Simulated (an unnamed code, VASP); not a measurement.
## One calculation of TiB, two programs

Contents of POSCAR:

```
TiB
1.0
    0.0000000000      2.2060500000      2.0484750000
    2.2060500000      0.0000000000      2.0484750000
    2.2060500000      2.2060500000      0.0000000000
Ti B
1 1
Direct
    0.7500000000      0.7500000000      0.7500000000
    0.0000000000      0.0000000000      0.0000000000
```

File INCAR.step1:

```
  PREC = Accurate
  ENCUT = 520
  ISMEAR = 0
  SIGMA = 0.15
  LREAL = F
  LASPH = T
  NELM = 100
  NBANDS = 14
  GGA = PE
  ALGO = Normal
  EDIFF = 1E-4
  LWAVE = T
  LCHARG = F
```

Contents of INCAR.step2:

```
  PREC = Accurate
  ENCUT = 520
  EDIFF = 1E-6
  ISMEAR = 0
  SIGMA = 0.15
  LREAL = F
  LASPH = T
  NELM = 100
  ALGO = Normal
  ISIF = 2
  LWAVE = F
  LCHARG = F
  METAGGA = R2SCAN
  LMIXTAU = T
  NBANDS = 14
  ISTART = 1
```

KPOINTS

```
Automatic mesh
0
Gamma
  20 20 20
```

Input for the unnamed code:

```yaml
crystal:
  lattice:
    - [0.0, 2.20605, 2.048475]
    - [2.20605, 0.0, 2.048475]
    - [2.20605, 2.20605, 0.0]
  atoms:
    - { symbol: Ti, position: [0.75, 0.75, 0.75] }
    - { symbol: B, position: [0.0, 0.0, 0.0] }
basis:
  ecutwfc: 500
kpoints:
  mp_grid: { grid: [20, 20, 20] }
hamiltonian:
  xc: r2scan
scf:
  occupations: { method: gaussian, width: 0.15 }
output:
  forces: true
  stress: true
  eigenvalues: true
```

Change from the starting cell: strain +0.050 along x and y, -0.025 along z, atoms carried along.

Alike in both runs: task single point; functional r2SCAN; k mesh 20 × 20 × 20; occupations gaussian, width 0.15 eV; no spin polarisation.

|  | VASP | unnamed code |
| --- | --- | --- |
| version | VASP 6.6.1 | unnamed code |
| potentials or method | VASP PAW PBE potentials, release 64 (Ti_sv, B) | scalar-relativistic, plane waves, PAW |
| plane-wave cutoff (eV) | 520 | 500 |
| valence electrons in the cell | 15 | 15 |

|  | VASP | unnamed code | unnamed code less VASP |
| --- | --- | --- | --- |
| gap on the k mesh at the Fermi level (eV) | none | none | - |
| pressure (GPa) | 91.9 | 91.1 | -0.82 |
| traceless stress, the component that is largest in VASP (GPa) | -11.60 | -11.56 | +0.035 |

VASP's potentials were made for PBE, not for r2SCAN. A gap of «none» marks a metal or a gap that the smearing closes. Both programs put the cell under a high pressure, so it lies far from rest at this level.

Noted on VASP's run: the cell as given lies far from equilibrium.

Run times:

|  | unnamed code | VASP |
| --- | --- | --- |
| wall time | 16 s | not given |
| run on | 1 thread | 1 core |
| processor | Intel Xeon 6975P-C (Granite Rapids) | Intel Xeon 8259CL |
| launch command | `dft run input.yaml --threads 1 --pin off --max-ram 2560MiB --backend cpu --events-out ev --progress --plain --runs-dir out` | `mpirun -np 1 vasp_std > vasp.out` |

Each run was timed once on a host shared with other jobs, which can slow it. A time includes anything else that the run computed. The unnamed code was a development build.
